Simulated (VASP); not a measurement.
# Sc (P2_1/m) in VASP: further runs, part 2 of 2

VASP 6.6.1.

### 3 Single point, LDA

INCAR

```
PREC = Accurate
ENCUT = 520
EDIFF = 1E-6
ISMEAR = -1
SIGMA = 0.05
LREAL = False
LASPH = True
NELM = 60
ALGO = Normal
ISIF = 2
LWAVE = False
LCHARG = False
GGA = CA
NBANDS = 18
```

KPOINTS

```
regular mesh
0
Gamma
  8 8 4
```

POSCAR

```
Sc
1.0
    3.3090000000      0.0000000000      0.0000000000
   -1.6545000000      2.8656780611      0.0000000000
    0.0000000000      0.0000000000      5.2733000000
Sc
2
Direct
    0.2479793011      0.6247491734      0.2500000000
    0.7520207675      1.1252509637      0.7500000000
```

Potentials or basis: VASP PAW LDA potentials, release 64 (Sc_sv).

Command:

```console
cat potpaw_LDA.64/Sc_sv/POTCAR > POTCAR
mpirun -np 1 vasp_std > vasp.out
```

OUTCAR:

```text
PREC = Accurate
   ENCUT = 520
   EDIFF = 1E-6
   ISMEAR = -1
   LREAL = False
   LASPH = True
   NELM = 60
   ISIF = 2
   GGA = CA

 ion  position               nearest neighbor table
   1  0.248  0.625  0.250-   2 3.11   2 3.11   2 3.12   2 3.12
   2  0.752  0.125  0.750-   1 3.11   1 3.11   1 3.12   1 3.12

  LATTYP: Found a hexagonal cell.
 ALAT       =     3.3090000000
 C/A-ratio  =     1.5936234512

  Lattice vectors:

 A1 = (   3.3090000000,   0.0000000000,   0.0000000000)
 A2 = (  -1.6545000000,   2.8656780611,   0.0000000000)
 A3 = (   0.0000000000,   0.0000000000,   5.2733000000)

Analysis of symmetry for initial positions (statically):
=====================================================================
 Subroutine PRICEL returns:
 Original cell was already a primitive cell.

 Routine SETGRP: Setting up the symmetry group for a
 hexagonal supercell.

 Subroutine GETGRP returns: Found  4 space group operations
 (whereof  1 operations were pure point group operations)
 out of a pool of 24 trial point group operations.

The static configuration has the point symmetry C_1 .
 The point group associated with its full space group is C_2h.

Analysis of symmetry for dynamics (positions and initial velocities):
=====================================================================
 Subroutine PRICEL returns:
 Original cell was already a primitive cell.

 Routine SETGRP: Setting up the symmetry group for a
 hexagonal supercell.

 Subroutine GETGRP returns: Found  4 space group operations
 (whereof  1 operations were pure point group operations)
 out of a pool of 24 trial point group operations.

The dynamic configuration has the point symmetry C_1 .
 The point group associated with its full space group is C_2h.

 Subroutine INISYM returns: Found  4 space group operations
 (whereof  1 operations are pure point group operations),
 and found     1 'primitive' translations

----------------------------------------------------------------------------------------

                                     Primitive cell

  volume of cell :      50.0042

  direct lattice vectors                    reciprocal lattice vectors
     3.309000000  0.000000000  0.000000000     0.302206105  0.174478776  0.000000000
    -1.654500000  2.865678061  0.000000000     0.000000000  0.348957552  0.000000000
     0.000000000  0.000000000  5.273300000     0.000000000  0.000000000  0.189634574

  length of vectors
     3.309000000  3.309000000  5.273300000     0.348957552  0.348957552  0.189634574

  position of ions in fractional coordinates (direct lattice)
     0.247979301  0.624749173  0.250000000
     0.752020767  0.125250964  0.750000000

  ion indices of the primitive-cell ions
   primitive index   ion index
                 1           1
                 2           2

----------------------------------------------------------------------------------------

 KPOINTS: regular mesh

Automatic generation of k-mesh.
 Grid dimensions read from file:
 generate k-points for:    8    8    4

 Generating k-lattice:

  Cartesian coordinates                     Fractional coordinates (reciprocal lattice)
     0.037775763  0.021809847  0.000000000     0.125000000  0.000000000  0.000000000
     0.000000000  0.043619694  0.000000000     0.000000000  0.125000000  0.000000000
     0.000000000  0.000000000  0.047408644     0.000000000  0.000000000  0.250000000

  Length of vectors
     0.043619694  0.043619694  0.047408644

  Shift w.r.t. Gamma in fractional coordinates (k-lattice)
     0.000000000  0.000000000  0.000000000

 Subroutine IBZKPT returns following result:
 ===========================================

 Found    102 irreducible k-points:

 Following reciprocal coordinates:
            Coordinates               Weight
  0.000000  0.000000  0.000000      1.000000
  0.125000  0.000000  0.000000      2.000000
  0.000000  0.125000  0.000000      2.000000
 -0.125000  0.125000  0.000000      2.000000
  0.250000  0.000000  0.000000      2.000000
  0.000000  0.250000  0.000000      2.000000
[... 16 lines left out ...]
  0.375000  0.125000  0.000000      2.000000
 -0.125000  0.500000  0.000000      2.000000
 [... further k-points ...]
   k-points           NKPTS =    102   k-points in BZ     NKDIM =    102   number of bands    NBANDS=     18
   number of dos      NEDOS =    301   number of ions     NIONS =      2
   total plane-waves  NPLWV =  31360
   dimension x,y,z NGX =    28 NGY =   28 NGZ =   40
   dimension x,y,z NGXF=    56 NGYF=   56 NGZF=   80
   ions per type =               2
   NGX,Y,Z   is equivalent  to a cutoff of  14.07, 14.07, 12.61 a.u.
   NGXF,Y,Z  is equivalent  to a cutoff of  28.13, 28.13, 25.22 a.u.
 SYSTEM =  unknown system
   PREC   = accura    normal or accurate (medium, high low for compatibility)
   ISTART =      0    job   : 0-new  1-cont  2-samecut
   ICHARG =      2    charge: 1-file 2-atom 10-const
   ISPIN  =      1    spin polarized calculation?
   LNONCOLLINEAR =      F non collinear calculations
   LSORBIT =      F    spin-orbit coupling
   LASPH  =      T    aspherical Exc in radial PAW
   ENCUT  =  520.0 eV  38.22 Ry    6.18 a.u.   6.15  6.15  9.80*2*pi/ulx,y,z
   NELM   =     60;   NELMIN=  2; NELMDL= -5     # of ELM steps
   EDIFF  = 0.1E-05   stopping-criterion for ELM
   LREAL  =      F    real-space projection
   EDIFFG = 0.1E-04   stopping-criterion for IOM
   NSW    =      0    number of steps for IOM
   IBRION =     -1    ionic relax: 0-MD 1-quasi-New 2-CG
   NFREE  =      0    steps in history (QN), initial steepest desc. (CG)
   ISIF   =      2    stress and relaxation
   ISYM   =      2    0-nonsym 1-usesym 2-fastsym
   POTIM  = 0.5000    time-step for ionic-motion
   TEBEG  =    0.0;   TEEND  =   0.0 temperature during run
   PSTRESS=    0.0 pullay stress
   NELECT =      22.0000    total number of electrons
   NUPDOWN=      -1.0000    fix difference up-down
   EMIN   =  10.00;   EMAX   =-10.00  energy-range for DOS
   EFERMI =   0.00;   METHOD = LEGACY
   ISMEAR =    -1;   SIGMA  =   0.05  broadening in eV -4-tet -1-fermi 0-gaus
   EFERMI_NEDOS =   21; number of points for ismear=-14 and -15
   IALGO  =     38    algorithm
   IMIX   =      4    mixing-type and parameters
     AMIX     =   0.40;   BMIX     =  1.00
     AMIX_MAG =   1.60;   BMIX_MAG =  1.00
  volume/ion in A,a.u.               =      25.00       168.72
  Fermi-wavevector in a.u.,A,eV,Ry     =   1.245127  2.352948 21.093660  1.550340
  Thomas-Fermi vector in A             =   2.379363
   LORBIT       =      0    0 simple, 1 ext, 2 COOP (PROOUT), +10 PAW based schemes
   GGA     = CA    functional components
   LHFCALC =     F    Hartree Fock is set to
   AEXX    =    0.0000 exact exchange contribution
   IVDW    =     0    specifies the selected vdW correction
   LEPSILON=     F    determine dielectric tensor
   LRPA    =     F    only Hartree local field effects (RPA)
 non-spin polarized calculation
  energy-cutoff  :      520.00
  volume of cell :       50.00
 maximum number of plane-waves:      1387
 NGX is ok and might be reduce to    28

 number of electron      22.0000003 magnetization

 Free energy of the ion-electron system (eV)
  ---------------------------------------------------
  ext. energy  EPLUGINS =         0.00000000
  ---------------------------------------------------
  free energy    TOTEN  =       -13.10599413 eV

  energy without entropy =      -13.06583937  energy(sigma->0) =      -13.08591675

 E-fermi :   3.4600     XC(G=0): -10.0779

 val. band max:        3.4590035915   @ k =   0.0000   0.5000   0.0000
 cond. band min:       3.4695466809   @ k =   0.1250   0.1250   0.0000
 fundamental gap:      0.0105430895
 Fermi energy:         3.4600067655

 k-point     1 :       0.0000    0.0000    0.0000
  band No.  band energies     occupation
      1     -45.4751      2.00000
      2     -45.3970      2.00000
      3     -24.6836      2.00000
      4     -24.3238      2.00000
      5     -24.2721      2.00000
      6     -24.2347      2.00000
[... 10 lines left out ...]
     17       5.6585      0.00000
     18       5.9512      0.00000
[... 463 lines left out ...]
 k-point    24 :      -0.1250    0.5000    0.0000
  band No.  band energies     occupation
      1     -45.4141      2.00000
      2     -45.3872      2.00000
      3     -24.5248      2.00000
      4     -24.5012      2.00000
      5     -24.4854      2.00000
      6     -24.3456      2.00000
[... 10 lines left out ...]
     17       6.8161      0.00000
     18       7.0300      0.00000

 [... further k-points ...]

------------------------ aborting loop because EDIFF is reached ----------------------------------------

  FORCE on cell =-STRESS in cart. coord.  units (eV):
  Direction    XX          YY          ZZ          XY          YZ          ZX
  --------------------------------------------------------------------------------------
  -------------------------------------------------------------------------------------
  Total       -2.2601588     -1.4295121     -0.8575136      0.7192596      0.0000000      0.0000000
  in kB      -72.4173942    -45.8027720    -27.4754603     23.0456846      0.0000000      0.0000000
  external PRESSURE =     -48.5652088 kB  Pullay stress =       0.0000000 kB

 VOLUME and BASIS-vectors are now :
 -----------------------------------------------------------------------------
  energy-cutoff  :      520.00
  volume of cell :       50.00
      direct lattice vectors                 reciprocal lattice vectors
     3.309000000  0.000000000  0.000000000     0.302206105  0.174478776  0.000000000
    -1.654500000  2.865678061  0.000000000     0.000000000  0.348957552  0.000000000
     0.000000000  0.000000000  5.273300000     0.000000000  0.000000000  0.189634574

 POSITION                                       TOTAL-FORCE (eV/Angst)
 -----------------------------------------------------------------------------------
     -0.21308      1.79033      1.31832        -0.014738      0.014072     -0.000000
      2.28121      0.35893      3.95498         0.014738     -0.014072      0.000000
 -----------------------------------------------------------------------------------
    total drift:                                0.000000      0.000000      0.000000

  FREE ENERGIE OF THE ION-ELECTRON SYSTEM (eV)
  ---------------------------------------------------
  free  energy   TOTEN  =       -13.1059941267 eV

  energy  without entropy=      -13.0658393688  energy(sigma->0) =      -13.08591675
```

OSZICAR:

```text
N       E                     dE             d eps       ncg     rms          rms(c)
DAV:   1     0.365982991631E+03    0.36598E+03   -0.10703E+04  3672   0.133E+03
DAV:   2     0.687680114395E+01   -0.35911E+03   -0.35176E+03  4712   0.558E+02
DAV:   3    -0.142016306454E+02   -0.21078E+02   -0.20133E+02  6126   0.170E+02
DAV:   4    -0.145835131422E+02   -0.38188E+00   -0.37935E+00  5674   0.209E+01
DAV:   5    -0.145882929774E+02   -0.47798E-02   -0.47747E-02  6308   0.256E+00    0.747E+00
DAV:   6    -0.132736230485E+02    0.13147E+01   -0.31507E+00  4938   0.196E+01    0.210E+00
DAV:   7    -0.131209762950E+02    0.15265E+00   -0.60422E-01  5170   0.778E+00    0.785E-01
DAV:   8    -0.131074531235E+02    0.13523E-01   -0.38082E-02  4768   0.266E+00    0.257E-01
DAV:   9    -0.131059800521E+02    0.14731E-02   -0.92437E-03  5524   0.103E+00    0.335E-02
DAV:  10    -0.131059933128E+02   -0.13261E-04   -0.18530E-04  5864   0.192E-01    0.534E-03
DAV:  11    -0.131059941267E+02   -0.81391E-06   -0.54046E-06  4764   0.251E-02
   1 F= -.13105994E+02 E0= -.13085917E+02  d E =-.401548E-01
```

stdout:

```text
POSCAR found type information on POSCAR Sc
 POSCAR found :  1 types and       2 ions
 scaLAPACK will be used
 LDA part: xc-table for (Slater(with rela. corr.)+CA(PZ))
 , standard interpolation
 POSCAR, INCAR and KPOINTS ok, starting setup
 FFT: planning ... GRIDC
 FFT: planning ... GRID_SOFT
 FFT: planning ... GRID
 WAVECAR not read
 entering main loop
```

It took 68 s on 1 thread of Intel Xeon 8481C, shared host; peak memory 0.21 GiB.

Results:

- Free energy: -13.1060 eV
- Pressure: -4.9 GPa
- Largest force: 0.020 eV/Å
- Band gap on the k mesh: zero (bands 11 and 12 overlap by 1.66 eV)

Forces in eV/Å, atoms in the order of the input:
```
Sc  -0.015  0.014  0.000
Sc   0.015 -0.014  0.000
```

Stress tensor (GPa, compression positive):
```
-7.24  2.30  0.00
 2.30 -4.58  0.00
 0.00  0.00 -2.75
```

Caveat: the cell stands under tension.

### 4 Single point, LDA

INCAR

```
SYSTEM = Sc
PREC = Accurate ; ENCUT = 520
EDIFF = 1E-6 ; ISMEAR = -1
SIGMA = 0.05 ; LREAL = .False.
LASPH = .True. ; NELM = 60
ALGO = Normal ; ISIF = 2
LWAVE = .False. ; LCHARG = .True.
LELF = .True. ; LVHAR = .True.
NBANDS = 18
```

KPOINTS

```
Automatic mesh
0
Gamma
  8 8 4
  0 0 0
```

POSCAR

```
Sc
1.0
    3.3090000000      0.0000000000      0.0000000000
   -1.6545000000      2.8656780611      0.0000000000
    0.0000000000      0.0000000000      5.2733000000
Sc
2
Direct
    0.2500826231      0.6256351767      0.2500000000
    0.7499174455      1.1243649605      0.7500000000
```

Potentials or basis: VASP PAW LDA potentials, release 64 (Sc_sv).

Command:

```console
cat potpaw_LDA.64/Sc_sv/POTCAR > POTCAR
mpirun -np 1 vasp_std > vasp.out
```

OUTCAR:

```text
SYSTEM = Sc
   PREC = Accurate
   ENCUT = 520
   EDIFF = 1E-6
   ISMEAR = -1
   LREAL = .False.
   LASPH = .True.
   NELM = 60
   ISIF = 2

 ion  position               nearest neighbor table
   1  0.250  0.626  0.250-   2 3.11   2 3.11   2 3.11   2 3.11
   2  0.750  0.124  0.750-   1 3.11   1 3.11   1 3.11   1 3.11

  LATTYP: Found a hexagonal cell.
 ALAT       =     3.3090000000
 C/A-ratio  =     1.5936234512

  Lattice vectors:

 A1 = (   3.3090000000,   0.0000000000,   0.0000000000)
 A2 = (  -1.6545000000,   2.8656780611,   0.0000000000)
 A3 = (   0.0000000000,   0.0000000000,   5.2733000000)

Analysis of symmetry for initial positions (statically):
=====================================================================
 Subroutine PRICEL returns:
 Original cell was already a primitive cell.

 Routine SETGRP: Setting up the symmetry group for a
 hexagonal supercell.

 Subroutine GETGRP returns: Found  4 space group operations
 (whereof  1 operations were pure point group operations)
 out of a pool of 24 trial point group operations.

The static configuration has the point symmetry C_1 .
 The point group associated with its full space group is C_2h.
[... 159 lines left out ...]

  energy without entropy =      -13.06572926  energy(sigma->0) =      -13.08582444

 E-fermi :   3.4601     XC(G=0): -10.0779

 val. band max:        3.4578161527   @ k =   0.5000   0.0000   0.0000
 cond. band min:       3.4639196186   @ k =   0.0000   0.5000   0.0000
 fundamental gap:      0.0061034659
 Fermi energy:         3.4600603755

 k-point     1 :       0.0000    0.0000    0.0000
  band No.  band energies     occupation
      1     -45.4752      2.00000
      2     -45.3970      2.00000
      3     -24.6836      2.00000
      4     -24.3238      2.00000
      5     -24.2721      2.00000
      6     -24.2347      2.00000
[... 481 lines left out ...]
      5     -24.4854      2.00000
      6     -24.3455      2.00000
[... 10 lines left out ...]
     17       6.8162      0.00000
     18       7.0298      0.00000

 [... further k-points ...]

------------------------ aborting loop because EDIFF is reached ----------------------------------------

  FORCE on cell =-STRESS in cart. coord.  units (eV):
  Direction    XX          YY          ZZ          XY          YZ          ZX
  --------------------------------------------------------------------------------------
  -------------------------------------------------------------------------------------
  Total       -2.2601175     -1.4291853     -0.8567940      0.7195558      0.0000000      0.0000000
  in kB      -72.4160695    -45.7923033    -27.4524029     23.0551734      0.0000000      0.0000000
  external PRESSURE =     -48.5535919 kB  Pullay stress =       0.0000000 kB

 VOLUME and BASIS-vectors are now :
 -----------------------------------------------------------------------------
  energy-cutoff  :      520.00
  volume of cell :       50.00
      direct lattice vectors                 reciprocal lattice vectors
     3.309000000  0.000000000  0.000000000     0.302206105  0.174478776  0.000000000
    -1.654500000  2.865678061  0.000000000     0.000000000  0.348957552  0.000000000
     0.000000000  0.000000000  5.273300000     0.000000000  0.000000000  0.189634574

 POSITION                                       TOTAL-FORCE (eV/Angst)
 -----------------------------------------------------------------------------------
     -0.20759      1.79287      1.31832        -0.006107      0.001786      0.000000
      2.27572      0.35639      3.95498         0.006107     -0.001786      0.000000
 -----------------------------------------------------------------------------------
    total drift:                               -0.000000      0.000000     -0.000000

  FREE ENERGIE OF THE ION-ELECTRON SYSTEM (eV)
  ---------------------------------------------------
  free  energy   TOTEN  =       -13.1059196102 eV

  energy  without entropy=      -13.0657292636  energy(sigma->0) =      -13.08582444
```

It took 71 s on 1 thread of Intel Xeon 8481C, shared host; peak memory 0.21 GiB.

Results:

| Item | Value |
| --- | --- |
| Free energy | -13.1059 eV |
| Pressure | -4.9 GPa |
| Largest force | 0.006 eV/Å |
| Band gap on the k mesh | zero (bands 11 and 12 overlap by 1.66 eV) |

Forces on the atoms (eV/Å):
```
Sc  -0.006  0.002  0.000
Sc   0.006 -0.002  0.000
```

Stress tensor (GPa, compression positive):
```
-7.24  2.31  0.00
 2.31 -4.58  0.00
 0.00  0.00 -2.75
```

Caveat: the cell stands under tension.

### 5 Summary

| cell | gap on the mesh (eV) | pressure (GPa) | largest force (eV/Å) |
| --- | --- | --- | --- |
| as given, atomic positions A | none | -4.9 | 0.01 |
| as given, atomic positions B | none | -4.9 | 0.02 |
| as given, atomic positions C | none | -4.9 | 0.01 |

Alike in all rows: task single point; level LDA; potentials or basis VASP PAW LDA potentials, release 64 (Sc_sv); no spin polarisation; k mesh 8 × 8 × 4; cutoff (eV) 520; smearing fermi-dirac 0.05 eV.

Caveats: the cell stands under tension (at least some runs); the stress differs along the axes, from -9 to -3 GPa (at least some runs).

Absolute energies hang on the potentials; compare differences alone.
